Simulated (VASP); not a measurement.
Input of a VASP 6.6.1 run:

File INCAR:

```
PREC     = Accurate       # precision mode
ENCUT    = 600            # plane-wave cutoff, eV
EDIFF    = 1E-6           # SCF threshold, eV
ISMEAR   = 0              # smearing method
SIGMA    = 0.1            # smearing width, eV
LREAL    = F              # projectors in reciprocal space
LASPH    = T              # aspherical terms in the spheres
NELM     = 200            # most SCF steps
ALGO     = Normal         # electronic algorithm
ISIF     = 2              # what is computed and relaxed
LWAVE    = F              # write WAVECAR
LCHARG   = F              # write CHGCAR
ISPIN    = 2              # spin polarisation
MAGMOM   = 0.71 0         # initial moments
LORBIT   = 11             # projections on sites
LMAXMIX  = 4              # l up to which the mixer works
GGA      = PE             # functional
NBANDS   = 22             # bands
GGA_COMPAT= F
```

The input KPOINTS:

```
regular mesh
0
Gamma
  15 15 12
```

File POSCAR:

```
CoSn
1.0
    3.2186131287      0.0000000000      0.0000000000
   -1.6093065644      2.7874007344      0.0000000000
    0.0000000000      0.0000000000      3.7322635331
Co Sn
1 1
Direct
    0.0000000000      0.0000000000      0.0000000000
    0.6666666667      0.3333333333      0.5000000000
```

Potentials or basis: VASP PAW PBE potentials, release 64 (Co, Sn_d).

Run with:

```bash
$ cat potpaw_PBE.64/Co/POTCAR potpaw_PBE.64/Sn_d/POTCAR > POTCAR
$ mpirun -np 1 vasp_std > vasp.out
```

(1) Predict the site moments.

(2) Estimate the net moment.

Results:

(1) Co +0.66; Sn -0.02 μB.

(2) 0.62 μB per cell.

Time and hardware: the PBE single point behind this (2 atoms in its input) took 6.4 min of wall time on one MPI rank of virtual AMD Turin. The host was shared with other jobs.
